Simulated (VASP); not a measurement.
Here is a VASP 6.6.1 calculation.

File POSCAR:

```
Ir
1.0
    2.0711241040     -3.5101712706      0.0000000000
    2.0711241040      3.5101712706      0.0000000000
    0.0000000000      0.0000000000      4.1477581044
Ir
4
Direct
    0.1525000000      0.8475000000      0.0785000000
    0.6525000000      0.3475000000      0.4215000000
    0.8475000000      0.1525000000      0.9215000000
    0.3475000000      0.6525000000      0.5785000000
```

INCAR.step1

```
SYSTEM = Ir
PREC     = Accurate       ! precision mode
ENCUT    = 520            ! plane-wave cutoff, eV
ISMEAR   = 0              ! smearing method
SIGMA    = 0.1            ! smearing width, eV
LREAL    = .False.        ! projectors in reciprocal space
LASPH    = .True.         ! aspherical terms in the spheres
NELM     = 60             ! most SCF steps
NBANDS   = 26             ! bands
GGA      = PE             ! functional
ALGO     = Normal         ! electronic algorithm
EDIFF    = 1E-4           ! SCF threshold, eV
LWAVE    = .True.         ! write WAVECAR
LCHARG   = .False.        ! write CHGCAR
```

INCAR.step2

```
SYSTEM = Ir
PREC     = Accurate       ! precision mode
ENCUT    = 520            ! plane-wave cutoff, eV
EDIFF    = 1E-6           ! SCF threshold, eV
ISMEAR   = 0              ! smearing method
SIGMA    = 0.1            ! smearing width, eV
LREAL    = .False.        ! projectors in reciprocal space
LASPH    = .True.         ! aspherical terms in the spheres
NELM     = 60             ! most SCF steps
ALGO     = Normal         ! electronic algorithm
ISIF     = 2              ! what is computed and relaxed
LWAVE    = .False.        ! write WAVECAR
LCHARG   = .False.        ! write CHGCAR
METAGGA  = R2SCAN         ! meta-GGA
LMIXTAU  = .True.       
NBANDS   = 26             ! bands
ISTART   = 1
```

File KPOINTS:

```
regular mesh
0
Gamma
  6 6 4
  0 0 0
```

Potentials or basis: VASP PAW PBE potentials, release 64 (Ir).

Command:

```sh
$ cat potpaw_PBE.64/Ir/POTCAR > POTCAR
$ cp INCAR.step1 INCAR
$ mpirun -np 1 vasp_std > vasp.out
$ cp INCAR.step2 INCAR
$ mpirun -np 1 vasp_std > vasp.out
```

Q: Estimate the largest force.

A: 0.674 eV/Å.

Q: Estimate the band gap on the k mesh.

A: Zero (bands 18 and 19 overlap by 0.46 eV).

Q: What does it give for the pressure?

A: 51.8 GPa.

Forces on the atoms (eV/Å):
```
Ir   0.000 -0.561 -0.373
Ir   0.000 -0.561  0.373
Ir   0.000  0.561  0.373
Ir   0.000  0.561 -0.373
```

Caveat: the k points lie up to 0.38 Å⁻¹ apart; the PAW data sets were made with another functional, which shifts forces and pressure a little; spin-orbit coupling is left out, which moves the levels of the heavy elements.

Timing: the r2SCAN single point behind this (4 atoms in its input) needed 2.8 min (wall time) on one MPI rank of AMD EPYC 7R13. The host was shared with other jobs.
